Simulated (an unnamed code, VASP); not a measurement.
Ge in VASP and in the unnamed code

Contents of POSCAR:

```
Ge
1.0
    0.0000000000      2.8216980750      2.8287700000
    2.8358419250      0.0000000000      2.8287700000
    2.8358419250      2.8216980750      0.0000000000
Ge
2
Direct
    0.5000000000      0.5000000000      0.5000000000
    0.7500000000      0.7500000000      0.7500000000
```

The input INCAR.step1:

```
PREC = Accurate ; ENCUT = 520
ISMEAR = 0 ; SIGMA = 0.05
LREAL = F ; LASPH = T
NELM = 60 ; NBANDS = 21
GGA = PE ; ALGO = Normal
EDIFF = 1E-4 ; LWAVE = T
LCHARG = F
```

INCAR.step2

```
PREC = Accurate ; ENCUT = 520
EDIFF = 1E-6 ; ISMEAR = 0
SIGMA = 0.05 ; LREAL = F
LASPH = T ; NELM = 60
ALGO = Normal ; ISIF = 2
LWAVE = F ; LCHARG = T
METAGGA = R2SCAN ; LMIXTAU = T
LELF = T ; LVHAR = T
NBANDS = 21 ; ISTART = 1
```

File KPOINTS:

```
Automatic mesh
0
Gamma
  10 10 10
```

Input for the unnamed code:

```yaml
crystal:
  lattice:
    - [0.0, 2.821698075, 2.82877]
    - [2.835841925, 0.0, 2.82877]
    - [2.835841925, 2.821698075, 0.0]
  atoms:
    - { symbol: Ge, position: [0.5, 0.5, 0.5] }
    - { symbol: Ge, position: [0.75, 0.75, 0.75] }
basis:
  ecutwfc: 500
kpoints:
  mp_grid: { grid: [10, 10, 10] }
hamiltonian:
  xc: r2scan
scf:
  occupations: { method: gaussian, width: 0.05 }
output:
  forces: true
  stress: true
  eigenvalues: true
```

Change from the starting cell: strain +0.0025 x Voigt [1, -1, 0, 0, 0, 0], atoms carried along.

Alike in both runs: task single point; functional r2SCAN; k mesh 10 × 10 × 10; occupations gaussian, width 0.05 eV; no spin polarisation.

|  | VASP | unnamed code |
| --- | --- | --- |
| version | VASP 6.6.1 | unnamed code |
| potentials or method | VASP PAW PBE potentials, release 64 (Ge_d) | scalar-relativistic, plane waves, PAW |
| plane-wave cutoff (eV) | 520 | 500 |
| valence electrons in the cell | 28 | 28 |

|  | VASP | unnamed code | unnamed code less VASP |
| --- | --- | --- | --- |
| gap on the k mesh at the Fermi level (eV) | 0.38 | 0.42 | +0.040 |
| least direct gap on the mesh (eV) | 0.38 | 0.42 | +0.040 |
| pressure (GPa) | 0.7 | 0.7 | -0.05 |
| traceless stress, the component that is largest in VASP (GPa) | -0.21 | -0.21 | +0.001 |

VASP's potentials were made for PBE, not for r2SCAN.

Time and hardware:

|  | VASP | unnamed code |
| --- | --- | --- |
| wall time | not given | 6.4 s |
| run on | 1 core | 1 thread |
| processor | Intel Xeon 6975P-C (Granite Rapids) | Intel Xeon 6975P-C (Granite Rapids) |
| launch command | `mpirun -np 1 vasp_std > vasp.out` | `dft run input.yaml --threads 1 --pin off --max-ram 2560MiB --backend cpu --events-out ev --progress --plain --runs-dir out` |

Each time is that of a single run on a host shared with other jobs, which can slow it. A run may also have computed things that aren't shown. The unnamed code was a development build. These times show the scale of the cost.
